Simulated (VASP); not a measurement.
# In2TeH2 (Cmmm) in VASP: notebook

Runs on In2TeH2. Level: PBE. Tasks: relaxation of cell and atoms, single point.

Program: VASP 6.6.1. These are calculated values, not measurements. Logs are shortened: lines on timing, memory, paths and dates and some standing lists are left out, and cuts for length are marked.

## 1. The cell of the first run

The structure is orthorhombic, space group Cmmm (No. 65). The conventional cell has a = 3.313 Å, b = 17.039 Å, c = 3.314 Å, α = 90.00°, β = 90.00°, γ = 90.00°. In (site symmetry m2m) has 6 H at 2.41 to 3.07 Å and 4 In at 3.31 Å within 3.4 Å. Within 4.3 Å of Te (site symmetry mmm) lie 2 H at 3.25 Å and 4 Te at 3.31 Å and 8 In at 3.57 Å. Within 3.4 Å of H (site symmetry m2m) lie 6 In at 2.41 to 3.07 Å and 6 H at 2.61 to 3.31 Å and 1 Te at 3.25 Å.

The cell was generated, and may not be a known phase.

## 2. Relaxation of cell and atoms, PBE

INCAR reads:

```
SYSTEM = In2TeH2
  PREC = Accurate
  ENCUT = 600
  EDIFF = 1E-6
  ISMEAR = 0
  SIGMA = 0.1
  LREAL = .False.
  LASPH = .True.
  NELM = 60
  ALGO = Normal
  ISIF = 3
  LWAVE = .False.
  LCHARG = .False.
  GGA = PE
  IBRION = 2
  NSW = 90
  EDIFFG = -0.04
```

KPOINTS reads:

```
regular mesh
0
Gamma
  6 6 6
  0 0 0
```

POSCAR reads:

```
In2TeH2
1.0
    1.6564931531     -8.5196488399      0.0000000000
    1.6564931531      8.5196488399      0.0000000000
    0.0000000000      0.0000000000      3.3137413345
In Te H
2 1 2
Direct
    0.3422436539      0.6577563461      0.5000000000
    0.6577563461      0.3422436539      0.5000000000
    0.0000000000      0.0000000000      0.0000000000
    0.1907436807      0.8092563193      0.0000000000
    0.8092563193      0.1907436807      0.0000000000
```

Potentials or basis: VASP PAW PBE potentials, release 64 (In_d, Te, H).

Run with:

```console
$ cat potpaw_PBE.64/In_d/POTCAR potpaw_PBE.64/Te/POTCAR potpaw_PBE.64/H/POTCAR > POTCAR
$ mpirun -np 1 vasp_std > vasp.out
```

OUTCAR:

```text
SYSTEM = In2TeH2
   PREC = Accurate
   ENCUT = 600
   EDIFF = 1E-6
   ISMEAR = 0
   LREAL = .False.
   LASPH = .True.
   NELM = 60
   ISIF = 3
   GGA = PE
   IBRION = 2
   NSW = 90
   EDIFFG = -0.04

 ion  position               nearest neighbor table
   1  0.342  0.658  0.500-   5 2.41   5 2.41   5 2.41   5 2.41   2 3.55   2 3.55   3 3.57   3 3.57
                             3 3.57   3 3.57
   2  0.658  0.342  0.500-   4 2.41   4 2.41   4 2.41   4 2.41   1 3.55   1 3.55   3 3.57   3 3.57
                             3 3.57   3 3.57
   3  0.000  0.000  0.000-   2 3.57   2 3.57   1 3.57   1 3.57   2 3.57   2 3.57   1 3.57   1 3.57

   4  0.191  0.809  0.000-   2 2.41   2 2.41   2 2.41   2 2.41
   5  0.809  0.191  0.000-   1 2.41   1 2.41   1 2.41   1 2.41

  LATTYP: Found a base centered orthorhombic cell.
 ALAT       =     3.3129863062
 B/A-ratio  =     5.1431838544
 C/A-ratio  =     1.0002278996

  Lattice vectors:

 A1 = (   1.6564931531,  -8.5196488399,   0.0000000000)
 A2 = (   1.6564931531,   8.5196488399,   0.0000000000)
 A3 = (   0.0000000000,   0.0000000000,   3.3137413345)

Analysis of symmetry for initial positions (statically):
=====================================================================
 Subroutine PRICEL returns:
 Original cell was already a primitive cell.

 Routine SETGRP: Setting up the symmetry group for a
 base centered orthorhombic supercell.

 Subroutine GETGRP returns: Found  8 space group operations
 (whereof  8 operations were pure point group operations)
 out of a pool of  8 trial point group operations.

The static configuration has the point symmetry D_2h.

Analysis of symmetry for dynamics (positions and initial velocities):
=====================================================================
 Subroutine PRICEL returns:
 Original cell was already a primitive cell.

 Routine SETGRP: Setting up the symmetry group for a
 base centered orthorhombic supercell.

 Subroutine GETGRP returns: Found  8 space group operations
 (whereof  8 operations were pure point group operations)
 out of a pool of  8 trial point group operations.

The dynamic configuration has the point symmetry D_2h.

 Subroutine INISYM returns: Found  8 space group operations
 (whereof  8 operations are pure point group operations),
 and found     1 'primitive' translations

----------------------------------------------------------------------------------------

                                     Primitive cell

  volume of cell :      93.5319

  direct lattice vectors                    reciprocal lattice vectors
     1.656493153 -8.519648840  0.000000000     0.301842479 -0.058687865  0.000000000
     1.656493153  8.519648840  0.000000000     0.301842479  0.058687865  0.000000000
     0.000000000  0.000000000  3.313741334     0.000000000  0.000000000  0.301773705

  length of vectors
     8.679192700  8.679192700  3.313741334     0.307494956  0.307494956  0.301773705

  position of ions in fractional coordinates (direct lattice)
     0.342243654  0.657756346  0.500000000
     0.657756346  0.342243654  0.500000000
     0.000000000  0.000000000  0.000000000
     0.190743681  0.809256319  0.000000000
     0.809256319  0.190743681  0.000000000

  ion indices of the primitive-cell ions
   primitive index   ion index
                 1           1
                 2           2
                 3           3
                 4           4
                 5           5

----------------------------------------------------------------------------------------

 KPOINTS: regular mesh

Automatic generation of k-mesh.
 Grid dimensions read from file:
 generate k-points for:    6    6    6

 Generating k-lattice:

  Cartesian coordinates                     Fractional coordinates (reciprocal lattice)
     0.050307080 -0.009781311  0.000000000     0.166666667  0.000000000  0.000000000
     0.050307080  0.009781311  0.000000000     0.000000000  0.166666667  0.000000000
     0.000000000  0.000000000  0.050295618     0.000000000  0.000000000  0.166666667

  Length of vectors
     0.051249159  0.051249159  0.050295618

  Shift w.r.t. Gamma in fractional coordinates (k-lattice)
     0.000000000  0.000000000  0.000000000

 Subroutine IBZKPT returns following result:
 ===========================================

 Found     52 irreducible k-points:

 Following reciprocal coordinates:
            Coordinates               Weight
  0.000000  0.000000  0.000000      1.000000
  0.166667 -0.000000  0.000000      4.000000
  0.333333 -0.000000  0.000000      4.000000
  0.500000 -0.000000  0.000000      2.000000
  0.166667  0.166667  0.000000      2.000000
  0.333333  0.166667  0.000000      4.000000
[... 16 lines left out ...]
  0.333333  0.333333  0.166667      4.000000
  0.500000  0.333333  0.166667      8.000000
 [... further k-points ...]
   k-points           NKPTS =     52   k-points in BZ     NKDIM =     52   number of bands    NBANDS=     21
   number of dos      NEDOS =    301   number of ions     NIONS =      5
   total plane-waves  NPLWV = 137200
   dimension x,y,z NGX =    70 NGY =   70 NGZ =   28
   dimension x,y,z NGXF=   140 NGYF=  140 NGZF=   56
   ions per type =               2   1   2
   NGX,Y,Z   is equivalent  to a cutoff of  13.41, 13.41, 14.05 a.u.
   NGXF,Y,Z  is equivalent  to a cutoff of  26.82, 26.82, 28.09 a.u.
 SYSTEM =  In2TeH2
   PREC   = accura    normal or accurate (medium, high low for compatibility)
   ISTART =      0    job   : 0-new  1-cont  2-samecut
   ICHARG =      2    charge: 1-file 2-atom 10-const
   ISPIN  =      1    spin polarized calculation?
   LNONCOLLINEAR =      F non collinear calculations
   LSORBIT =      F    spin-orbit coupling
   LASPH  =      T    aspherical Exc in radial PAW
   ENCUT  =  600.0 eV  44.10 Ry    6.64 a.u.  17.33 17.33  6.62*2*pi/ulx,y,z
   NELM   =     60;   NELMIN=  2; NELMDL= -5     # of ELM steps
   EDIFF  = 0.1E-05   stopping-criterion for ELM
   LREAL  =      F    real-space projection
   EDIFFG = -.4E-01   stopping-criterion for IOM
   NSW    =     90    number of steps for IOM
   IBRION =      2    ionic relax: 0-MD 1-quasi-New 2-CG
   NFREE  =      1    steps in history (QN), initial steepest desc. (CG)
   ISIF   =      3    stress and relaxation
   ISYM   =      2    0-nonsym 1-usesym 2-fastsym
   POTIM  = 0.5000    time-step for ionic-motion
   TEBEG  =    0.0;   TEEND  =   0.0 temperature during run
   PSTRESS=    0.0 pullay stress
   NELECT =      34.0000    total number of electrons
   NUPDOWN=      -1.0000    fix difference up-down
   EMIN   =  10.00;   EMAX   =-10.00  energy-range for DOS
   EFERMI =   0.00;   METHOD = LEGACY
   ISMEAR =     0;   SIGMA  =   0.10  broadening in eV -4-tet -1-fermi 0-gaus
   EFERMI_NEDOS =   21; number of points for ismear=-14 and -15
   IALGO  =     38    algorithm
   IMIX   =      4    mixing-type and parameters
     AMIX     =   0.40;   BMIX     =  1.00
     AMIX_MAG =   1.60;   BMIX_MAG =  1.00
  volume/ion in A,a.u.               =      18.71       126.24
  Fermi-wavevector in a.u.,A,eV,Ry     =   1.168372  2.207903 18.573221  1.365093
  Thomas-Fermi vector in A             =   2.304860
   LORBIT       =      0    0 simple, 1 ext, 2 COOP (PROOUT), +10 PAW based schemes
   GGA     = PE    functional components
   LHFCALC =     F    Hartree Fock is set to
   AEXX    =    0.0000 exact exchange contribution
   IVDW    =     0    specifies the selected vdW correction
   LEPSILON=     F    determine dielectric tensor
   LRPA    =     F    only Hartree local field effects (RPA)
 conjugate gradient relaxation of ions
 non-spin polarized calculation
 Gauss-broadening in eV      SIGMA  =   0.10
  energy-cutoff  :      600.00
  volume of cell :       93.53
 maximum number of plane-waves:      3157
 NGX is ok and might be reduce to    70

--------------------------------------- Ionic step        1  -------------------------------------------

 number of electron      34.0000003 magnetization

 Free energy of the ion-electron system (eV)
  ---------------------------------------------------
  ext. energy  EPLUGINS =         0.00000000
  ---------------------------------------------------
  free energy    TOTEN  =       -13.18896525 eV

  energy without entropy =      -13.18138229  energy(sigma->0) =      -13.18517377

------------------------ aborting loop because EDIFF is reached ----------------------------------------

  FORCE on cell =-STRESS in cart. coord.  units (eV):
  Direction    XX          YY          ZZ          XY          YZ          ZX
  --------------------------------------------------------------------------------------
  -------------------------------------------------------------------------------------
  Total       -0.0814617      1.0299496     -0.6836482      0.0000000      0.0000000      0.0000000
  in kB       -1.3954176     17.6427632    -11.7107119      0.0000000      0.0000000      0.0000000
  external PRESSURE =       1.5122113 kB  Pullay stress =       0.0000000 kB
[... 98 lines left out ...]
  FREE ENERGIE OF THE ION-ELECTRON SYSTEM (eV)
  ---------------------------------------------------
  free  energy   TOTEN  =       -13.2120118935 eV

  energy  without entropy=      -13.2018322556  energy(sigma->0) =      -13.20692207

[... ionic steps 4 to 10 ...]

--------------------------------------- Ionic step       11  -------------------------------------------

 number of electron      34.0000003 magnetization

------------------------ aborting loop because EDIFF is reached ----------------------------------------
[... 73 lines left out ...]
--------------------------------------- Ionic step       13  -------------------------------------------

 number of electron      34.0000005 magnetization

 Free energy of the ion-electron system (eV)
  ---------------------------------------------------
  ext. energy  EPLUGINS =         0.00000000
  ---------------------------------------------------
  free energy    TOTEN  =       -13.22272523 eV

  energy without entropy =      -13.21080501  energy(sigma->0) =      -13.21676512

 E-fermi :   6.0734     XC(G=0):  -9.7201

 val. band max:        6.0718981584   @ k =   0.5000  -0.0000   0.5000
 cond. band min:       6.0929100251   @ k =   0.3333   0.3333   0.1667
 fundamental gap:      0.0210118667
 Fermi energy:         6.0733974894

 k-point     1 :       0.0000    0.0000    0.0000
  band No.  band energies     occupation
      1      -8.6409      2.00000
      2      -8.6362      2.00000
      3      -8.5541      2.00000
      4      -8.5356      2.00000
      5      -8.3522      2.00000
      6      -8.3367      2.00000
[... 565 lines left out ...]
     20       9.5838      0.00000
     21       9.6871      0.00000

 [... further k-points ...]

------------------------ aborting loop because EDIFF is reached ----------------------------------------

  FORCE on cell =-STRESS in cart. coord.  units (eV):
  Direction    XX          YY          ZZ          XY          YZ          ZX
  --------------------------------------------------------------------------------------
  -------------------------------------------------------------------------------------
  Total        0.0081753     -0.0540499     -0.0622486     -0.0000000      0.0000000      0.0000000
  in kB        0.1359413     -0.8987569     -1.0350874     -0.0000000      0.0000000      0.0000000
  external PRESSURE =      -0.5993010 kB  Pullay stress =       0.0000000 kB
[... 20 lines left out ...]
  FREE ENERGIE OF THE ION-ELECTRON SYSTEM (eV)
  ---------------------------------------------------
  free  energy   TOTEN  =       -13.2227252319 eV

  energy  without entropy=      -13.2108050108  energy(sigma->0) =      -13.21676512

 reached required accuracy - stopping structural energy minimisation
```

Wall time 18 min (1 thread of Intel Xeon 6975P-C (Granite Rapids), shared host); peak memory 0.46 GiB.

What came out:

| Property | Result |
| --- | --- |
| Free energy | -13.2227 eV |
| Relaxed volume | 19.27 Å³/atom |
| Relaxed cell | a = 9.046 Å, b = 9.046 Å, c = 3.278 Å, α = 90.00°, β = 90.00°, γ = 158.95° |
| Space group after relaxing (to 0.1 Å) | Cmmm (No. 65) |
| Energy gained by relaxing | 6.8 meV/atom |
| Ionic steps | 13 |
| Pressure after relaxing | -0.1 GPa |
| Largest force after relaxing | 0.031 eV/Å |
| Band gap on the k mesh | zero (bands 17 and 18 overlap by 2.36 eV) |

Forces on the atoms (eV/Å):
```
In   0.000 -0.031  0.000
In   0.000  0.031  0.000
Te   0.000  0.000  0.000
H    0.000  0.003  0.000
H    0.000 -0.003  0.000
```

Stress tensor (GPa, compression positive):
```
 0.01  0.00  0.00
 0.00 -0.09  0.00
 0.00  0.00 -0.10
```

The path:
```tsv
step	energy change (eV)	largest force (eV/Å)	pressure (GPa)	volume (Å³)
1	0.0000	0.1109	0.15	93.53
2	-0.0131	0.0812	0.26	93.76
3	-0.0230	0.0797	0.43	94.18
4	-0.0232	0.0797	0.48	94.23
5	-0.0268	0.0798	0.08	95.42
6	-0.0272	0.0800	-0.25	96.38
7	-0.0273	0.0799	-0.17	96.13
8	-0.0287	0.0699	-0.11	96.06
9	-0.0307	0.0455	0.04	95.88
10	-0.0290	0.0320	0.41	95.51
11	-0.0310	0.0319	0.14	95.78
12	-0.0320	0.0247	0.10	95.92
13	-0.0338	0.0307	-0.06	96.35
```

Final structure:
```
In Te H
1.0
     1.65256   -8.89394    0.00000
     1.65256    8.89394    0.00000
     0.00000    0.00000    3.27779
In Te H
2 1 2
Direct
  0.34428 0.65572 0.50000
  0.65572 0.34428 0.50000
  0.00000 0.00000 0.00000
  0.18547 0.81453 0.00000
  0.81453 0.18547 0.00000
```

Caveat: spin-orbit coupling is left out, which moves the levels of the heavy elements.

## 3. Single point, PBE

This run uses another cell than the first one, of 19.28 Å³/atom.

INCAR reads:

```
SYSTEM = In2TeH2
PREC = Accurate ; ENCUT = 520
EDIFF = 1E-6 ; ISMEAR = 0
SIGMA = 0.1 ; LREAL = .FALSE.
LASPH = .TRUE. ; NELM = 100
ALGO = Normal ; ISIF = 2
LWAVE = .FALSE. ; LCHARG = .FALSE.
GGA = PE ; NBANDS = 25
```

KPOINTS reads:

```
Automatic mesh
0
G
  12 12 12
  0 0 0
```

POSCAR reads:

```
In2TeH2
1.0
    1.6527315825     -8.9520999412      0.0000000000
    1.6527315825      8.9520999412      0.0000000000
    0.0000000000      0.0000000000      3.2580303793
In Te H
2 1 2
Direct
    0.3409511281      0.6590488719      0.5000000000
    0.6590488719      0.3409511281      0.5000000000
    0.0000000000      0.0000000000      0.0000000000
    0.1908655109      0.8091344891      0.0000000000
    0.8091344891      0.1908655109      0.0000000000
```

Potentials or basis: VASP PAW PBE potentials, release 64 (In_d, Te, H).

Run with:

```console
$ cat potpaw_PBE.64/In_d/POTCAR potpaw_PBE.64/Te/POTCAR potpaw_PBE.64/H/POTCAR > POTCAR
$ mpirun -np 1 vasp_std > vasp.out
```

OUTCAR:

```text
SYSTEM = In2TeH2
   PREC = Accurate
   ENCUT = 520
   EDIFF = 1E-6
   ISMEAR = 0
   LREAL = .FALSE.
   LASPH = .TRUE.
   NELM = 100
   ISIF = 2
   GGA = PE

 ion  position               nearest neighbor table
   1  0.341  0.659  0.500-   5 2.39   5 2.39   5 2.39   5 2.39   2 3.65   2 3.65   3 3.67   3 3.67
                             3 3.67   3 3.67
   2  0.659  0.341  0.500-   4 2.39   4 2.39   4 2.39   4 2.39   1 3.65   1 3.65   3 3.67   3 3.67
                             3 3.67   3 3.67
   3  0.000  0.000  0.000-   2 3.67   2 3.67   1 3.67   1 3.67   2 3.67   2 3.67   1 3.67   1 3.67

   4  0.191  0.809  0.000-   2 2.39   2 2.39   2 2.39   2 2.39
   5  0.809  0.191  0.000-   1 2.39   1 2.39   1 2.39   1 2.39

  LATTYP: Found a base centered orthorhombic cell.
 ALAT       =     3.3054631650
 B/A-ratio  =     5.4165479961
 C/A-ratio  =     0.9856501848

  Lattice vectors:

 A1 = (   1.6527315825,  -8.9520999412,   0.0000000000)
 A2 = (   1.6527315825,   8.9520999412,   0.0000000000)
 A3 = (   0.0000000000,   0.0000000000,   3.2580303793)

Analysis of symmetry for initial positions (statically):
=====================================================================
[... 182 lines left out ...]
 cond. band min:       6.1140846606   @ k =  -0.2500   0.0833   0.0000
 fundamental gap:      0.0072308230
 Fermi energy:         6.1112995081

 k-point     1 :       0.0000    0.0000    0.0000
  band No.  band energies     occupation
      1      -8.6473      2.00000
      2      -8.6406      2.00000
      3      -8.5467      2.00000
      4      -8.5303      2.00000
      5      -8.3549      2.00000
      6      -8.3274      2.00000
[... 661 lines left out ...]
     24      13.3668      0.00000
     25      14.3965      0.00000

 [... further k-points ...]

------------------------ aborting loop because EDIFF is reached ----------------------------------------

  FORCE on cell =-STRESS in cart. coord.  units (eV):
  Direction    XX          YY          ZZ          XY          YZ          ZX
  --------------------------------------------------------------------------------------
  -------------------------------------------------------------------------------------
  Total       -0.0434683     -0.0405392     -0.0514199      0.0000000      0.0000000      0.0000000
  in kB       -0.7223886     -0.6737108     -0.8545343      0.0000000      0.0000000      0.0000000
  external PRESSURE =      -0.7502112 kB  Pullay stress =       0.0000000 kB

 VOLUME and BASIS-vectors are now :
 -----------------------------------------------------------------------------
  energy-cutoff  :      520.00
  volume of cell :       96.41
      direct lattice vectors                 reciprocal lattice vectors
     1.652731582 -8.952099941  0.000000000     0.302529464 -0.055852817  0.000000000
     1.652731582  8.952099941  0.000000000     0.302529464  0.055852817  0.000000000
     0.000000000  0.000000000  3.258030379     0.000000000  0.000000000  0.306933909

 POSITION                                       TOTAL-FORCE (eV/Angst)
 -----------------------------------------------------------------------------------
      1.65273      2.84764      1.62902         0.000000     -0.000534      0.000000
      1.65273     -2.84764      1.62902         0.000000      0.000534     -0.000000
      0.00000      0.00000      0.00000         0.000000     -0.000000      0.000000
      1.65273      5.53481      0.00000         0.000000     -0.000993      0.000000
      1.65273     -5.53481      0.00000         0.000000      0.000993      0.000000
 -----------------------------------------------------------------------------------
    total drift:                                0.000000      0.000000     -0.000000

  FREE ENERGIE OF THE ION-ELECTRON SYSTEM (eV)
  ---------------------------------------------------
  free  energy   TOTEN  =       -13.2291473652 eV

  energy  without entropy=      -13.2229415974  energy(sigma->0) =      -13.22604448
```

stdout:

```text
POSCAR found type information on POSCAR InTeH
 POSCAR found :  3 types and       5 ions
 scaLAPACK will be used
 LDA part: xc-table for (Slater+PW92), standard interpolation
 POSCAR, INCAR and KPOINTS ok, starting setup
 FFT: planning ... GRIDC
 FFT: planning ... GRID_SOFT
 FFT: planning ... GRID
 WAVECAR not read
 entering main loop
```

Wall time 22 min (1 thread of Intel Xeon (Emerald Rapids), shared host); peak memory 0.86 GiB.

What came out:

```
Free energy            : -13.2291 eV
Pressure               : -0.1 GPa
Band gap on the k mesh : zero (bands 17 and 18 overlap by 2.81 eV)
```

Levels at points of the mesh, in eV from the Fermi level:
| k point | band 14 | band 15 | band 16 | band 17 | band 18 | band 19 | band 20 | band 21 |
| --- | --- | --- | --- | --- | --- | --- | --- | --- |
| (0.00, 0.00, 0.00) | -3.07 | -1.30 | 1.27 | 1.57 | 2.63 | 3.78 | 5.47 | 6.21 |
| (0.50, 0.00, 0.00) | -5.37 | -3.96 | -3.32 | -1.56 | 1.24 | 2.81 | 3.05 | 4.45 |
| (0.50, 0.50, 0.00) | -4.42 | 0.89 | 1.26 | 1.58 | 1.72 | 3.84 | 4.91 | 5.80 |
| (0.00, 0.00, 0.50) | -4.60 | -4.22 | -3.72 | -1.22 | 1.95 | 2.62 | 3.14 | 3.59 |
| (0.50, 0.00, 0.50) | -2.48 | -2.34 | -1.63 | -1.46 | -0.40 | -0.11 | 0.06 | 0.45 |
| (0.50, 0.50, 0.50) | -5.03 | -4.05 | -2.63 | -1.76 | 0.23 | 2.62 | 4.39 | 5.41 |

Caveat: spin-orbit coupling is left out, which moves the levels of the heavy elements.

The gap in the log of VASP goes by the Fermi energy; the results here count the filled bands.